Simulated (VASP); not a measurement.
# SiO2 (P-1) in VASP: notebook

SiO2 is run at these levels: LDA; tasks: single point.

Program: VASP 6.6.1. These are calculated values, not measurements. Logs are shortened: lines on timing, memory, paths and dates and some standing lists are left out, and cuts for length are marked.

### Step 1. The cell of the first run

The typed cell holds 12 atoms: a = 8.978 Å, b = 7.939 Å, c = 5.205 Å, α = 82.43°, β = 60.66°, γ = 36.65°.

### Step 2. Single point, LDA (biaxial strain in the a-b plane: +3.0 %, then relaxed in part)

Input file INCAR:

```
SYSTEM = SiO2
PREC = Accurate
ENCUT = 520
EDIFF = 1E-6
ISMEAR = 0
SIGMA = 0.02
LREAL = .False.
LASPH = .True.
NELM = 100
ALGO = Normal
ISIF = 2
LWAVE = .False.
LCHARG = .False.
GGA = CA
NBANDS = 44
```

Input file KPOINTS:

```
regular mesh
0
Gamma
  6 6 6
  0 0 0
```

Input file POSCAR:

```
SiO2
1.0
   -0.0570764563      4.8110695549      7.5801459371
    2.3741119125     -0.0218165533      7.5758609158
    2.1994561834      4.7177581168      0.0431714253
Si O
4 8
Direct
    0.5620408525      0.5631711299      0.9400131911
    0.3197229887      0.3119022097      0.6787060788
    0.6879591475      0.6868288701      0.3099868089
    0.9302770113      0.9380977903      0.5712939212
    0.6250000000      0.1250000000      0.6250000000
    0.6250000000      0.6250000000      0.1250000000
    0.6250000000      0.6250000000      0.6250000000
    0.1250000000      0.6250000000      0.6250000000
    0.1887189793      0.8115712720      0.1896910952
    0.7969646293      0.1972396925      0.8256110401
    0.4530353707      0.0527603075      0.4243889599
    0.0612810207      0.4384287280      0.0603089048
```

Potentials or basis: VASP PAW LDA potentials, release 64 (Si, O).

On the command line:

```sh
$ cat potpaw_LDA.64/Si/POTCAR potpaw_LDA.64/O/POTCAR > POTCAR
$ mpirun -np 1 vasp_std > vasp.out
```

OUTCAR:

```text
SYSTEM = SiO2
   PREC = Accurate
   ENCUT = 520
   EDIFF = 1E-6
   ISMEAR = 0
   LREAL = .False.
   LASPH = .True.
   NELM = 100
   ISIF = 2
   GGA = CA

 ion  position               nearest neighbor table
   1  0.562  0.563  0.940-   7 1.60   6 1.61   9 1.62  10 1.62   4 3.01   4 3.03
   2  0.320  0.312  0.679-  12 1.61   5 1.62  11 1.62   8 1.62   3 3.01   3 3.03
   3  0.688  0.687  0.310-   7 1.60   6 1.61  12 1.62  11 1.62   2 3.01   2 3.03
   4  0.930  0.938  0.571-   9 1.61   5 1.62  10 1.62   8 1.62   1 3.01   1 3.03
   5  0.625  0.125  0.625-   2 1.62   4 1.62
   6  0.625  0.625  0.125-   1 1.61   3 1.61
   7  0.625  0.625  0.625-   1 1.60   3 1.60
   8  0.125  0.625  0.625-   2 1.62   4 1.62
   9  0.189  0.812  0.190-   4 1.61   1 1.62
  10  0.797  0.197  0.826-   4 1.62   1 1.62
  11  0.453  0.053  0.424-   2 1.62   3 1.62
  12  0.061  0.438  0.060-   2 1.61   3 1.62

  Warning from LATTYP: Got some problem with cell dimensions!
  Tried to take original basis but could not verify dimensions!
  LATTYP: Found a triclinic cell.
 ALAT       =     5.4099430109
 B/A-ratio  =     1.6595757653
 C/A-ratio  =     0.8562453823
 COS(alpha) =     0.0125855936
 COS(beta)  =     0.4714338979
 COS(gamma) =     0.4822281532

  Lattice vectors:

 A1 = (   2.4311883688,  -4.8328861082,  -0.0042850213)
 A2 = (   0.0570764563,  -4.8110695549,  -7.5801459371)
 A3 = (   4.6306445522,  -0.1151279914,   0.0388864040)

Analysis of symmetry for initial positions (statically):
=====================================================================
 Subroutine PRICEL returns:
 Original cell was already a primitive cell.

 Routine SETGRP: Setting up the symmetry group for a
 triclinic supercell.

 Subroutine GETGRP returns: Found  2 space group operations
 (whereof  1 operations were pure point group operations)
 out of a pool of  2 trial point group operations.

The static configuration has the point symmetry C_1 .
 The point group associated with its full space group is S_2 .

Analysis of symmetry for dynamics (positions and initial velocities):
=====================================================================
 Subroutine PRICEL returns:
 Original cell was already a primitive cell.

 Routine SETGRP: Setting up the symmetry group for a
 triclinic supercell.

 Subroutine GETGRP returns: Found  2 space group operations
 (whereof  1 operations were pure point group operations)
 out of a pool of  2 trial point group operations.

The dynamic configuration has the point symmetry C_1 .
 The point group associated with its full space group is S_2 .

 Subroutine INISYM returns: Found  2 space group operations
 (whereof  1 operations are pure point group operations),
 and found     1 'primitive' translations

----------------------------------------------------------------------------------------

                                     Primitive cell

  volume of cell :     166.9777

  direct lattice vectors                    reciprocal lattice vectors
    -0.057076456  4.811069555  7.580145937    -0.214052617  0.099176578  0.067365091
     2.374111913 -0.021816553  7.575860916     0.212924162 -0.099861595  0.064984769
     2.199456183  4.717758117  0.043171425     0.219270949  0.110365122 -0.068396977

  length of vectors
     8.978210312  7.939178292  5.205450309     0.245341745  0.243991920  0.254830053

  position of ions in fractional coordinates (direct lattice)
     0.562040852  0.563171130  0.940013191
     0.319722989  0.311902210  0.678706079
     0.687959148  0.686828870  0.309986809
     0.930277011  0.938097790  0.571293921
     0.625000000  0.125000000  0.625000000
     0.625000000  0.625000000  0.125000000
     0.625000000  0.625000000  0.625000000
     0.125000000  0.625000000  0.625000000
     0.188718979  0.811571272  0.189691095
     0.796964629  0.197239692  0.825611040
     0.453035371  0.052760308  0.424388960
     0.061281021  0.438428728  0.060308905

  ion indices of the primitive-cell ions
   primitive index   ion index
                 1           1
                 2           2
                 3           3
                 4           4
                 5           5
                 6           6
                 7           7
                 8           8
                 9           9
                10          10
                11          11
                12          12

----------------------------------------------------------------------------------------

 KPOINTS: regular mesh

Automatic generation of k-mesh.
 Grid dimensions read from file:
 generate k-points for:    6    6    6

 Generating k-lattice:

  Cartesian coordinates                     Fractional coordinates (reciprocal lattice)
    -0.035675436  0.016529430  0.011227515     0.166666667  0.000000000  0.000000000
     0.035487360 -0.016643599  0.010830795     0.000000000  0.166666667  0.000000000
     0.036545158  0.018394187 -0.011399496     0.000000000  0.000000000  0.166666667

  Length of vectors
     0.040890291  0.040665320  0.042471675

  Shift w.r.t. Gamma in fractional coordinates (k-lattice)
     0.000000000  0.000000000  0.000000000

 Subroutine IBZKPT returns following result:
 ===========================================

 Found    112 irreducible k-points:

 Following reciprocal coordinates:
            Coordinates               Weight
  0.000000  0.000000  0.000000      1.000000
  0.166667 -0.000000  0.000000      2.000000
  0.333333  0.000000 -0.000000      2.000000
  0.500000  0.000000  0.000000      1.000000
  0.000000  0.166667 -0.000000      2.000000
  0.166667  0.166667  0.000000      2.000000
[... 16 lines left out ...]
  0.333333  0.000000  0.166667      2.000000
  0.500000  0.000000  0.166667      2.000000
 [... further k-points ...]
   k-points           NKPTS =    112   k-points in BZ     NKDIM =    112   number of bands    NBANDS=     44
   number of dos      NEDOS =    301   number of ions     NIONS =     12
   total plane-waves  NPLWV = 168000
   dimension x,y,z NGX =    70 NGY =   60 NGZ =   40
   dimension x,y,z NGXF=   140 NGYF=  120 NGZF=   80
   ions per type =               4   8
   NGX,Y,Z   is equivalent  to a cutoff of  12.96, 12.56, 12.77 a.u.
   NGXF,Y,Z  is equivalent  to a cutoff of  25.92, 25.13, 25.55 a.u.
 SYSTEM =  SiO2
   PREC   = accura    normal or accurate (medium, high low for compatibility)
   ISTART =      0    job   : 0-new  1-cont  2-samecut
   ICHARG =      2    charge: 1-file 2-atom 10-const
   ISPIN  =      1    spin polarized calculation?
   LNONCOLLINEAR =      F non collinear calculations
   LSORBIT =      F    spin-orbit coupling
   LASPH  =      T    aspherical Exc in radial PAW
   ENCUT  =  520.0 eV  38.22 Ry    6.18 a.u.  16.69 14.76  9.68*2*pi/ulx,y,z
   NELM   =    100;   NELMIN=  2; NELMDL= -5     # of ELM steps
   EDIFF  = 0.1E-05   stopping-criterion for ELM
   LREAL  =      F    real-space projection
   EDIFFG = 0.1E-04   stopping-criterion for IOM
   NSW    =      0    number of steps for IOM
   IBRION =     -1    ionic relax: 0-MD 1-quasi-New 2-CG
   NFREE  =      0    steps in history (QN), initial steepest desc. (CG)
   ISIF   =      2    stress and relaxation
   ISYM   =      2    0-nonsym 1-usesym 2-fastsym
   POTIM  = 0.5000    time-step for ionic-motion
   TEBEG  =    0.0;   TEEND  =   0.0 temperature during run
   PSTRESS=    0.0 pullay stress
   NELECT =      64.0000    total number of electrons
   NUPDOWN=      -1.0000    fix difference up-down
   EMIN   =  10.00;   EMAX   =-10.00  energy-range for DOS
   EFERMI =   0.00;   METHOD = LEGACY
   ISMEAR =     0;   SIGMA  =   0.02  broadening in eV -4-tet -1-fermi 0-gaus
   EFERMI_NEDOS =   21; number of points for ismear=-14 and -15
   IALGO  =     38    algorithm
   IMIX   =      4    mixing-type and parameters
     AMIX     =   0.40;   BMIX     =  1.00
     AMIX_MAG =   1.60;   BMIX_MAG =  1.00
  volume/ion in A,a.u.               =      13.91        93.90
  Fermi-wavevector in a.u.,A,eV,Ry     =   1.189183  2.247230 19.240758  1.414156
  Thomas-Fermi vector in A             =   2.325296
   LORBIT       =      0    0 simple, 1 ext, 2 COOP (PROOUT), +10 PAW based schemes
   GGA     = CA    functional components
   LHFCALC =     F    Hartree Fock is set to
   AEXX    =    0.0000 exact exchange contribution
   IVDW    =     0    specifies the selected vdW correction
   LEPSILON=     F    determine dielectric tensor
   LRPA    =     F    only Hartree local field effects (RPA)
 non-spin polarized calculation
 Gauss-broadening in eV      SIGMA  =   0.02
  energy-cutoff  :      520.00
  volume of cell :      166.98
 maximum number of plane-waves:      4515
 NGX is ok and might be reduce to    70
   NGX = 33   NGY = 29   NGZ = 19

 number of electron      64.0000000 magnetization

 Free energy of the ion-electron system (eV)
  ---------------------------------------------------
  ext. energy  EPLUGINS =         0.00000000
  ---------------------------------------------------
  free energy    TOTEN  =      -103.52549733 eV

  energy without entropy =     -103.52549733  energy(sigma->0) =     -103.52549733

 E-fermi :   0.3227     XC(G=0):  -9.2093

 val. band max:        0.1545156795   @ k =   0.0000   0.0000   0.0000
 cond. band min:       5.4861505163   @ k =   0.0000   0.0000   0.0000
 fundamental gap:      5.3316348368
 Fermi energy:         0.3226639851

 k-point     1 :       0.0000    0.0000    0.0000
  band No.  band energies     occupation
      1     -19.0166      2.00000
      2     -18.1409      2.00000
      3     -18.0580      2.00000
      4     -16.9958      2.00000
      5     -16.8861      2.00000
      6     -16.8634      2.00000
[... 36 lines left out ...]
     43      11.7139      0.00000
     44      11.8200      0.00000

 k-point     2 :       0.1667   -0.0000    0.0000
  band No.  band energies     occupation
      1     -18.9226      2.00000
      2     -18.2085      2.00000
      3     -17.9473      2.00000
      4     -17.0894      2.00000
      5     -16.8967      2.00000
      6     -16.8649      2.00000
[... 36 lines left out ...]
     43      11.2223      0.00000
     44      11.8556      0.00000

 k-point     3 :       0.3333    0.0000   -0.0000
  band No.  band energies     occupation
      1     -18.6771      2.00000
      2     -18.2286      2.00000
      3     -17.8671      2.00000
      4     -17.3755      2.00000
      5     -16.9115      2.00000
      6     -16.8751      2.00000
[... 36 lines left out ...]
     43      10.9054      0.00000
     44      11.5898      0.00000

 k-point     4 :       0.5000    0.0000    0.0000
  band No.  band energies     occupation
      1     -18.5018      2.00000
      2     -18.0741      2.00000
      3     -18.0738      2.00000
      4     -17.4948      2.00000
      5     -16.9235      2.00000
      6     -16.9132      2.00000
[... 882 lines left out ...]
     43      11.5347      0.00000
     44      11.6256      0.00000

 k-point    23 :       0.3333    0.0000    0.1667
  band No.  band energies     occupation
      1     -18.8274      2.00000
      2     -18.2441      2.00000
      3     -17.9131      2.00000
      4     -17.2284      2.00000
      5     -16.9171      2.00000
      6     -16.8839      2.00000
[... 36 lines left out ...]
     43      11.1796      0.00000
     44      11.3691      0.00000

 k-point    24 :       0.5000    0.0000    0.1667
  band No.  band energies     occupation
      1     -18.5824      2.00000
      2     -18.1910      2.00000
      3     -17.9404      2.00000
      4     -17.4678      2.00000
      5     -16.9222      2.00000
      6     -16.8948      2.00000
[... 36 lines left out ...]
     43      10.9950      0.00000
     44      11.3502      0.00000

 [... further k-points ...]

------------------------ aborting loop because EDIFF is reached ----------------------------------------

  FORCE on cell =-STRESS in cart. coord.  units (eV):
  Direction    XX          YY          ZZ          XY          YZ          ZX
  --------------------------------------------------------------------------------------
  -------------------------------------------------------------------------------------
  Total       -1.1627454     -4.8128394     -5.1898681      2.5543154     -0.2271297     -1.7230033
  in kB      -11.1567227    -46.1799427    -49.7975910     24.5090537     -2.1793450    -16.5324845
  external PRESSURE =     -35.7114188 kB  Pullay stress =       0.0000000 kB

 VOLUME and BASIS-vectors are now :
 -----------------------------------------------------------------------------
  energy-cutoff  :      520.00
  volume of cell :      166.98
      direct lattice vectors                 reciprocal lattice vectors
    -0.057076456  4.811069555  7.580145937    -0.214052617  0.099176578  0.067365091
     2.374111913 -0.021816553  7.575860916     0.212924162 -0.099861595  0.064984769
     2.199456183  4.717758117  0.043171425     0.219270949  0.110365122 -0.068396977

 POSITION                                       TOTAL-FORCE (eV/Angst)
 -----------------------------------------------------------------------------------
      3.37247      7.12649      8.56744        -0.003289      0.003183      0.035041
      2.21503      4.73338      4.81578        -0.004530     -0.001217      0.045135
      2.27314      4.75728     10.43153         0.003289     -0.003183     -0.035041
      3.43059      7.15039     14.18320         0.004530      0.001217     -0.045135
      1.63575      5.95279      5.71156        -0.000000      0.000000      0.000000
      1.72308      3.58300      9.47790         0.000000      0.000000      0.000000
      2.82281      5.94188      9.49949         0.000000      0.000000      0.000000
      2.85135      3.53635      5.70941         0.000000      0.000000      0.000000
      2.33321      1.78515      7.58706        -0.002059     -0.035230      0.001340
      2.23868      7.72498      7.57101         0.004822      0.033187     -0.000603
      1.03283      4.18060      3.85210        -0.004822     -0.033187      0.000603
      1.17003      0.56979      3.78860         0.002059      0.035230     -0.001340
 -----------------------------------------------------------------------------------
    total drift:                                0.000000     -0.000000      0.000000

  FREE ENERGIE OF THE ION-ELECTRON SYSTEM (eV)
  ---------------------------------------------------
  free  energy   TOTEN  =      -103.5254973321 eV

  energy  without entropy=     -103.5254973321  energy(sigma->0) =     -103.52549733
```

Wall time 21 min (1 thread of Oxide Virtual Turin-like, shared host); peak memory 0.66 GiB.

What came out:

| Quantity | Value |
| --- | --- |
| Free energy | -103.5255 eV |
| Pressure | -3.6 GPa |
| Largest force | 0.045 eV/Å |
| Band gap on the k mesh | 5.33 eV |

Forces in eV/Å, atoms in the order of the input:
```
Si  -0.003  0.003  0.035
Si  -0.005 -0.001  0.045
Si   0.003 -0.003 -0.035
Si   0.005  0.001 -0.045
O    0.000  0.000  0.000
O    0.000  0.000  0.000
O    0.000  0.000  0.000
O    0.000  0.000  0.000
O   -0.002 -0.035  0.001
O    0.005  0.033 -0.001
O   -0.005 -0.033  0.001
O    0.002  0.035 -0.001
```

Levels at points of the mesh, in eV from the valence-band top:
```tsv
k point	band 29	band 30	band 31	band 32	band 33	band 34	band 35	band 36
(0.00, 0.00, 0.00)	-0.67	-0.52	-0.05	0.00	5.33	7.66	7.82	8.19
(0.50, 0.00, 0.00)	-0.61	-0.61	-0.38	-0.22	7.73	8.30	8.63	8.91
(0.00, 0.50, 0.00)	-0.67	-0.57	-0.37	-0.22	7.86	8.24	8.38	9.07
(0.50, 0.50, 0.00)	-0.68	-0.55	-0.19	-0.11	6.30	6.56	8.24	8.48
(0.00, 0.00, 0.50)	-0.68	-0.63	-0.45	-0.27	7.50	8.42	8.48	8.99
(0.50, 0.00, 0.50)	-0.96	-0.93	-0.25	-0.24	7.46	7.65	9.04	9.16
(0.00, 0.50, 0.50)	-0.95	-0.90	-0.15	-0.13	7.75	7.81	8.54	8.62
(0.50, 0.50, 0.50)	-0.66	-0.62	-0.43	-0.29	7.54	8.25	8.34	9.09
```

Caveat: the cell differs from its parent crystal (biaxial strain in the a-b plane: +3.0 %, then relaxed in part); the cell stands under tension.

(Continued in part 2 of 2.)
